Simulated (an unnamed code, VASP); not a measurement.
Two plane-wave programs on CoBi

```
Co Bi
1.0
     0.00000    2.67764    2.67764
     2.67764    0.00000    2.67764
     2.67764    2.67764    0.00000
Co Bi
1 1
Direct
  0.00000 0.00000 0.00000
  0.50000 0.50000 0.50000
```

Change from the starting cell: volume scaled by 0.975, PAW files.

Alike in both runs: task electric field gradients; functional PBE; k mesh 13 × 13 × 13; occupations fermi-dirac, width 0.05 eV; collinear spin.

|  | VASP | unnamed code |
| --- | --- | --- |
| version | VASP 6.6.1 | unnamed code |
| potentials or method | VASP PAW PBE potentials, release 64 (Co, Bi_d) | PAW with the unnamed code's default frozen-core files, scalar-relativistic |
| plane-wave cutoff (eV) | 520 | 420 |
| valence electrons in the cell | 24 | 32 |

|  | VASP | unnamed code | unnamed code less VASP |
| --- | --- | --- | --- |
| pressure (GPa) | 2.3 | 2.3 | +0.06 |
| net moment per atom (μB) | 0.24 | 0.24 | +0.002 |

VASP's potentials hold 24 valence electrons a cell and the unnamed code's 32, so a difference there can come from the potentials and not from the codes.

Spin-orbit coupling is off throughout.

Run times:

|  | VASP | unnamed code |
| --- | --- | --- |
| wall time | not given | 6.9 s |
| run on | 1 core | 1 thread |
| processor | AMD EPYC 9R45 (Zen 5) | not recorded |
| launch command | `mpirun -np 1 vasp_std > vasp.out` | `dft run input.yaml --threads 1 --pin off --max-ram 3072MiB --backend cpu --events-out ev --progress --plain --runs-dir out` |

Each run was timed once on a host shared with other jobs, which can slow it. A time includes anything else that the run computed. The unnamed code was a development build.
